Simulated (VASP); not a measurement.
# Sb (P2_1/m) in VASP: further runs

Sb is run at these levels: PBEsol; tasks: vibrations by perturbation theory, elastic constants.

Program: VASP 6.6.1. These are calculated values, not measurements. Logs are shortened: lines on timing, memory, paths and dates and some standing lists are left out, and cuts for length are marked.

### Step 1. The cell of the first run

Symmetry: P2_1/m, No. 11, monoclinic system. The conventional cell has a = 3.122 Å, b = 4.348 Å, c = 4.406 Å, α = 90.00°, β = 90.51°, γ = 90.00°. Sb (site symmetry m) has 6 Sb at 3.04 to 3.15 Å within 4.0 Å.

### Step 2. Vibrations by perturbation theory, PBEsol

INCAR reads:

```
SYSTEM = Sb
ALGO     = Normal         ! electronic algorithm
EDIFF    = 1E-8           ! SCF threshold, eV
ENCUT    = 520            ! plane-wave cutoff, eV
GGA      = PS             ! functional
IBRION   = 8              ! ionic algorithm
ISIF     = 2              ! what is computed and relaxed
ISMEAR   = -1             ! smearing method
LASPH    = .True.         ! aspherical terms in the spheres
LCHARG   = .False.        ! write CHGCAR
LREAL    = .False.        ! projectors in reciprocal space
LWAVE    = .False.        ! write WAVECAR
NELM     = 60             ! most SCF steps
NSW      = 1              ! ionic steps
PREC     = Accurate       ! precision mode
SIGMA    = 0.05           ! smearing width, eV
```

KPOINTS reads:

```
k-points
0
Gamma
  9 6 6
  0 0 0
```

POSCAR reads:

```
Sb
1.0
    3.1224020000      0.0000000000      0.0000000000
    0.0000000000      4.3475180000      0.0000000000
   -0.0389150000      0.0000000000      4.4058520000
Sb
2
Direct
    0.0113890000      0.2500000000      0.2411660000
    0.9886110000      0.7500000000      0.7588340000
```

Potentials or basis: VASP PAW PBE potentials, release 64 (Sb).

Launch:

```bash
$ cat potpaw_PBE.64/Sb/POTCAR > POTCAR
$ mpirun -np 1 vasp_std > vasp.out
```

OUTCAR:

```text
SYSTEM = Sb
   EDIFF = 1E-8
   ENCUT = 520
   GGA = PS
   IBRION = 8
   ISIF = 2
   ISMEAR = -1
   LASPH = .True.
   LREAL = .False.
   NELM = 60
   NSW = 1
   PREC = Accurate

 ion  position               nearest neighbor table
   1  0.011  0.250  0.241-   2 3.04   2 3.04   2 3.15   2 3.15
   2  0.989  0.750  0.759-   1 3.04   1 3.04   1 3.15   1 3.15

  LATTYP: Found a simple monoclinic cell.
 ALAT       =     3.1224020000
 B/A-ratio  =     1.3923633152
 C/A-ratio  =     1.4111007668
 COS(beta)  =    -0.0088322263

  Lattice vectors:

 A1 = (   3.1224020000,   0.0000000000,   0.0000000000)
 A2 = (   0.0000000000,   4.3475180000,   0.0000000000)
 A3 = (  -0.0389150000,   0.0000000000,   4.4058520000)

Analysis of symmetry for initial positions (statically):
=====================================================================
 Subroutine PRICEL returns:
 Original cell was already a primitive cell.

 Routine SETGRP: Setting up the symmetry group for a
 simple monoclinic supercell.

 Subroutine GETGRP returns: Found  4 space group operations
 (whereof  2 operations were pure point group operations)
 out of a pool of  4 trial point group operations.

The static configuration has the point symmetry S_2 .
 The point group associated with its full space group is C_2h.

Analysis of symmetry for dynamics (positions and initial velocities):
=====================================================================
 Subroutine PRICEL returns:
 Original cell was already a primitive cell.

 Routine SETGRP: Setting up the symmetry group for a
 simple monoclinic supercell.

 Subroutine GETGRP returns: Found  4 space group operations
 (whereof  2 operations were pure point group operations)
 out of a pool of  4 trial point group operations.

The dynamic configuration has the point symmetry S_2 .
 The point group associated with its full space group is C_2h.

 Subroutine INISYM returns: Found  4 space group operations
 (whereof  2 operations are pure point group operations),
 and found     1 'primitive' translations

----------------------------------------------------------------------------------------

                                     Primitive cell

  volume of cell :      59.8081

  direct lattice vectors                    reciprocal lattice vectors
     3.122402000  0.000000000  0.000000000     0.320266257  0.000000000  0.002828774
     0.000000000  4.347518000  0.000000000     0.000000000  0.230016299  0.000000000
    -0.038915000  0.000000000  4.405852000     0.000000000  0.000000000  0.226970856

  length of vectors
     3.122402000  4.347518000  4.406023856     0.320278749  0.230016299  0.226970856

  position of ions in fractional coordinates (direct lattice)
     0.011389000  0.250000000  0.241166000
     0.988611000  0.750000000  0.758834000

  ion indices of the primitive-cell ions
   primitive index   ion index
                 1           1
                 2           2

----------------------------------------------------------------------------------------

 KPOINTS: k-points

Automatic generation of k-mesh.
 Grid dimensions read from file:
 generate k-points for:    9    6    6

 Generating k-lattice:

  Cartesian coordinates                     Fractional coordinates (reciprocal lattice)
     0.035585140  0.000000000  0.000314308     0.111111111  0.000000000  0.000000000
     0.000000000  0.038336050  0.000000000     0.000000000  0.166666667  0.000000000
     0.000000000  0.000000000  0.037828476     0.000000000  0.000000000  0.166666667

  Length of vectors
     0.035586528  0.038336050  0.037828476

  Shift w.r.t. Gamma in fractional coordinates (k-lattice)
     0.000000000  0.000000000  0.000000000

 Subroutine IBZKPT returns following result:
 ===========================================

 Found    112 irreducible k-points:

 Following reciprocal coordinates:
            Coordinates               Weight
  0.000000  0.000000  0.000000      1.000000
  0.111111  0.000000  0.000000      2.000000
  0.222222  0.000000  0.000000      2.000000
  0.333333  0.000000  0.000000      2.000000
[... 53 lines left out ...]
   EFERMI =   0.00;   METHOD = LEGACY
   ISMEAR =    -1;   SIGMA  =   0.05  broadening in eV -4-tet -1-fermi 0-gaus
   EFERMI_NEDOS =   21; number of points for ismear=-14 and -15
   IALGO  =     38    algorithm
   IMIX   =      4    mixing-type and parameters
     AMIX     =   0.40;   BMIX     =  1.00
     AMIX_MAG =   1.60;   BMIX_MAG =  1.00
  volume/ion in A,a.u.               =      29.90       201.80
  Fermi-wavevector in a.u.,A,eV,Ry     =   0.901893  1.704330 11.067117  0.813410
  Thomas-Fermi vector in A             =   2.025029
   LORBIT       =      0    0 simple, 1 ext, 2 COOP (PROOUT), +10 PAW based schemes
   GGA     = PS    functional components
   LHFCALC =     F    Hartree Fock is set to
   AEXX    =    0.0000 exact exchange contribution
   IVDW    =     0    specifies the selected vdW correction
   LEPSILON=     F    determine dielectric tensor
   LRPA    =     F    only Hartree local field effects (RPA)
 non-spin polarized calculation
  energy-cutoff  :      520.00
  volume of cell :       59.81
 maximum number of plane-waves:      1642
   NGX = 11   NGY = 17   NGZ = 17

--------------------------------------- Ionic step        1  -------------------------------------------

 number of electron      10.0000000 magnetization

 number of electron       9.9999999 magnetization

 Free energy of the ion-electron system (eV)
  ---------------------------------------------------
  ext. energy  EPLUGINS =         0.00000000
  ---------------------------------------------------
  free energy    TOTEN  =        -9.03730684 eV

  energy without entropy =       -9.02438817  energy(sigma->0) =       -9.03084751

 E-fermi :   7.0795     XC(G=0):  -9.7433

 val. band max:        7.0732508710   @ k =   0.4444   0.3333   0.1667
 cond. band min:       7.1009502026   @ k =  -0.1111   0.3333   0.1667
 fundamental gap:      0.0276993316
 Fermi energy:         7.0795067810

 k-point     1 :       0.0000    0.0000    0.0000
  band No.  band energies     occupation
      1      -5.4366      2.00000
      2      -0.3686      2.00000
      3       3.3805      2.00000
      4       3.5129      2.00000
      5       9.0272      0.00000
      6      10.0443      0.00000
      7      10.2710      0.00000
      8      10.3992      0.00000
      9      13.6660      0.00000
[... 265 lines left out ...]
 k-point    24 :       0.3333    0.0000    0.1667
  band No.  band energies     occupation
      1      -3.7744      2.00000
      2       0.4397      2.00000
      3       3.3588      2.00000
      4       5.0218      2.00000
      5       5.2127      2.00000
      6       7.1750      0.25803
      7      10.3766      0.00000
      8      10.5525      0.00000
      9      11.4297      0.00000

 [... further k-points ...]

------------------------ aborting loop because EDIFF is reached ----------------------------------------

  FORCE on cell =-STRESS in cart. coord.  units (eV):
  Direction    XX          YY          ZZ          XY          YZ          ZX
  --------------------------------------------------------------------------------------
  -------------------------------------------------------------------------------------
  Total       -0.6892331     -0.9019534     -0.8019845      0.0000000      0.0000000      0.0307220
  in kB      -18.4636088    -24.1620930    -21.4840641      0.0000000      0.0000000      0.8229993
  external PRESSURE =     -21.3699219 kB  Pullay stress =       0.0000000 kB

 VOLUME and BASIS-vectors are now :
 -----------------------------------------------------------------------------
  energy-cutoff  :      520.00
  volume of cell :       59.81
      direct lattice vectors                 reciprocal lattice vectors
     3.122402000  0.000000000  0.000000000     0.320266257  0.000000000  0.002828774
     0.000000000  4.347518000  0.000000000     0.000000000  0.230016299  0.000000000
    -0.038915000  0.000000000  4.405852000     0.000000000  0.000000000  0.226970856

 POSITION                                       TOTAL-FORCE (eV/Angst)
 -----------------------------------------------------------------------------------
      0.02618      1.08688      1.06254        -0.030193     -0.000000      0.044152
      3.05731      3.26064      3.34331         0.030193      0.000000     -0.044152
 -----------------------------------------------------------------------------------
    total drift:                               -0.000000      0.000000      0.000000

  FREE ENERGIE OF THE ION-ELECTRON SYSTEM (eV)
  ---------------------------------------------------
  free  energy   TOTEN  =        -9.0373068416 eV

  energy  without entropy=       -9.0243881733  energy(sigma->0) =       -9.03084751

[... ionic steps 2 to 3 ...]

--------------------------------------- Ionic step        4  -------------------------------------------

------------------------ aborting loop because EDIFF is reached ----------------------------------------

--------------------------------------- Ionic step        5  -------------------------------------------

------------------------ aborting loop because EDIFF is reached ----------------------------------------

--------------------------------------- Ionic step        6  -------------------------------------------

 Free energy of the ion-electron system (eV)
  ---------------------------------------------------
  ---------------------------------------------------
  free energy    TOTEN  =        -0.02916546 eV

  energy without entropy =       -0.02916470

------------------------ aborting loop because EDIFF is reached ----------------------------------------

 INTERNAL STRAIN TENSOR  FOR ION    1  DIRECTION 3   (eV/Angst):
 -----------------------------------------------------------------------------
    -3.21495  0.00000  0.17758
     0.00000 -0.11108  0.00000
     0.15829  0.00000 -1.21361

 INTERNAL STRAIN TENSOR FOR ION    2 for displacements in x,y,z  (eV/Angst):
          X           Y           Z          XY          YZ          ZX
  --------------------------------------------------------------------------------
  x    -0.03369     0.18399     0.13026     0.00000     0.00000     0.14298
  y     0.00000     0.00000     0.00000    -0.02863     1.70031     0.00000
  z     3.21495     0.11108     1.21361     0.00000     0.00000    -0.17758

 SECOND DERIVATIVES (NOT SYMMETRIZED)
 ------------------------------------
               1X          1Y          1Z          2X          2Y          2Z
  1X    -0.442231    0.000000   -0.007944    0.442231    0.000000    0.007944
  1Y     0.000000   -1.618267    0.000000    0.000000    1.618267    0.000000
  1Z    -0.008394    0.000000   -0.929254    0.008394    0.000000    0.929254
  2X     0.442231    0.000000    0.007944   -0.442231    0.000000   -0.007944
  2Y     0.000000    1.618267    0.000000    0.000000   -1.618267    0.000000
  2Z     0.008394    0.000000    0.929254   -0.008394    0.000000   -0.929254

 Eigenvectors and eigenvalues of the dynamical matrix
 ----------------------------------------------------

   1 f  =    2.548920 THz    16.015340 2PiTHz   85.022836 cm-1    10.541483 meV
             X         Y         Z           dx          dy          dz
      0.026176  1.086879  1.062542     0.000000   -0.707107    0.000000
      3.057311  3.260638  3.343310    -0.000000    0.707107   -0.000000
[... 16 lines left out ...]
   5 f  =    0.000000 THz     0.000000 2PiTHz    0.000000 cm-1     0.000000 meV
             X         Y         Z           dx          dy          dz
      0.026176  1.086879  1.062542     0.707064   -0.007766    0.000095
      3.057311  3.260638  3.343310     0.707064   -0.007766    0.000095

   6 f/i=    0.000000 THz     0.000000 2PiTHz    0.000000 cm-1     0.000000 meV
             X         Y         Z           dx          dy          dz
      0.026176  1.086879  1.062542    -0.007744   -0.704291    0.062562
      3.057311  3.260638  3.343310    -0.007744   -0.704291    0.062562

--------------------------------------------------------------------------------------------------------

 ELASTIC MODULI CONTR FROM IONIC RELAXATION (kBar)
 Direction    XX          YY          ZZ          XY          YZ          ZX
 --------------------------------------------------------------------------------
 XX        -298.1961     -9.6077   -112.0292      0.0000     -0.0000     17.0010
 YY          -9.6077     -2.3848     -5.2120      0.0000     -0.0000     -1.0340
 ZZ        -112.0292     -5.2120    -43.3257      0.0000     -0.0000      5.1656
 XY           0.0000      0.0000      0.0000     -0.0136      0.8059     -0.0000
 YZ          -0.0000     -0.0000     -0.0000      0.8059    -47.8581      0.0000
 ZX          17.0010     -1.0340      5.1656     -0.0000      0.0000     -2.1749
 --------------------------------------------------------------------------------
```

It took 95 s on 1 thread of Intel Xeon 6975P-C (Granite Rapids), shared host; peak memory 0.32 GiB.

What came out:

```yaml
Highest_phonon_frequency_at_Γ: 85 cm⁻¹
```

Phonon frequencies in cm⁻¹ (negative: imaginary):
```tsv
q point	frequencies
(0.000, 0.000, 0.000)	0 0 0 44 64 85
```

Caveat: the cell stands under pressure or tension, which shifts response properties; the PAW data sets were made with another functional, which shifts forces and pressure a little; spin-orbit coupling is left out, which moves the levels of the heavy elements.

### Step 3. Elastic constants, PBEsol

INCAR reads:

```
SYSTEM = Sb
  PREC = Accurate
  ENCUT = 600
  EDIFF = 1E-8
  ISMEAR = -1
  SIGMA = 0.05
  LREAL = .False.
  LASPH = .True.
  NELM = 100
  ALGO = Normal
  ISIF = 3
  LWAVE = .False.
  LCHARG = .False.
  GGA = PS
  NBANDS = 12
  IBRION = 6
  NFREE = 2
  POTIM = 0.015
  NSW = 1
```

KPOINTS reads:

```
regular mesh
0
Gamma
  7 4 4
  0 0 0
```

POSCAR is that of step 2.

Potentials or basis: VASP PAW PBE potentials, release 64 (Sb).

Launch:

```bash
$ cat potpaw_PBE.64/Sb/POTCAR > POTCAR
$ mpirun -np 1 vasp_std > vasp.out
```

It took 3 min on 1 thread of Intel Xeon 6975P-C (Granite Rapids), shared host; peak memory 0.25 GiB.

The run converged. Its results:

```
Voigt bulk modulus            : 26 GPa
Highest phonon frequency at Γ : 88 cm⁻¹
```

Phonon frequencies in cm⁻¹ (negative: imaginary):
| q point | frequencies |
| --- | --- |
| (0.000, 0.000, 0.000) | 0 0 0 43 45 88 |

Elastic tensor in Voigt notation (GPa, in the Cartesian axes of the cell as first typed):
```
150  -8 -77   0   2   0
 -8 127  63   0  -2   0
-77  63   0   0   6   0
  0   0   0  21   0  -3
  2  -2   6   0   2   0
  0   0   0  -3   0   4
```

Clamped-ion elastic tensor (GPa):
```
177  -9 -20   0   0   0
 -9 128  61   0  -1   0
-20  61 125   0   1   0
  0   0   0  23   0  -3
  0  -1   1   0   2   0
  0   0   0  -3   0   4
```

Pressure term: the pressures along x, y and z are −3.2, −1.3 and −2.0 GPa, from the first "in kB" line of OUTCAR. That line isn't among those quoted here. VASP's IBRION = 6 tables leave the pressure out of the nine constants of the upper-left block (C11, C12, …, C33). This is a convention, and it matters only for a stressed cell: the moduli and the test of stability need the slopes of stress against strain, which include it. So each of those nine had the mean of the pressures along its two axes added, and the others, such as C44, are unchanged. For a stress that isn't hydrostatic this is approximate, and the constants may still be off by about 1.9 GPa. That makes C11 150 GPa in place of 153, and the Voigt bulk modulus 26 GPa in place of 28.

Caveat: the k points lie up to 0.36 Å⁻¹ apart; the cell is under stress, which shifts elastic constants; the elastic tensor has a negative eigenvalue, so either the cell is unstable as it stands or the mesh is too thin; the PAW data sets were made with another functional, which shifts forces and pressure a little; spin-orbit coupling is left out, which moves the levels of the heavy elements.
